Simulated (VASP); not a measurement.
A run of VASP 6.6.1:

INCAR

```
SYSTEM = BiAs
PREC = Accurate
ENCUT = 520
EDIFF = 1E-6
ISMEAR = -1
SIGMA = 0.08
LREAL = .FALSE.
LASPH = .TRUE.
NELM = 60
ALGO = Normal
ISIF = 2
LWAVE = .FALSE.
LCHARG = .FALSE.
GGA = PE
NBANDS = 28
```

The input KPOINTS:

```
Automatic mesh
0
G
  10 10 6
  0 0 0
```

The input POSCAR:

```
BiAs
1.0
    5.0342678755      0.0000000000      0.0000000000
   -2.5171339378      4.3598038696      0.0000000000
    0.0000000000      0.0000000000      6.4956657388
As Bi
2 2
Direct
    0.3333333333      0.6666666667     -0.0274116503
    0.6666666667      0.3333333333      0.4725883497
    0.3333333333      0.6666666667      0.4034116503
    0.6666666667      0.3333333333      0.9034116503
```

Potentials or basis: VASP PAW PBE potentials, release 64 (As, Bi_d).

The run is started by

```console
$ cat potpaw_PBE.64/As/POTCAR potpaw_PBE.64/Bi_d/POTCAR > POTCAR
$ mpirun -np 1 vasp_std > vasp.out
```

Hardware: 1 thread of Intel(R) Xeon(R) Platinum 8275CL CPU @ 3.00GHz (Skylake/Cascade Lake) (shared host).

Q: How long does it take, and how much memory?

A: Wall time 3 min on 1 thread of Intel(R) Xeon(R) Platinum 8275CL CPU @ 3.00GHz (Skylake/Cascade Lake), on a shared host, peak memory 0.37 GiB. Counts: scf iterations 14, k points 56.
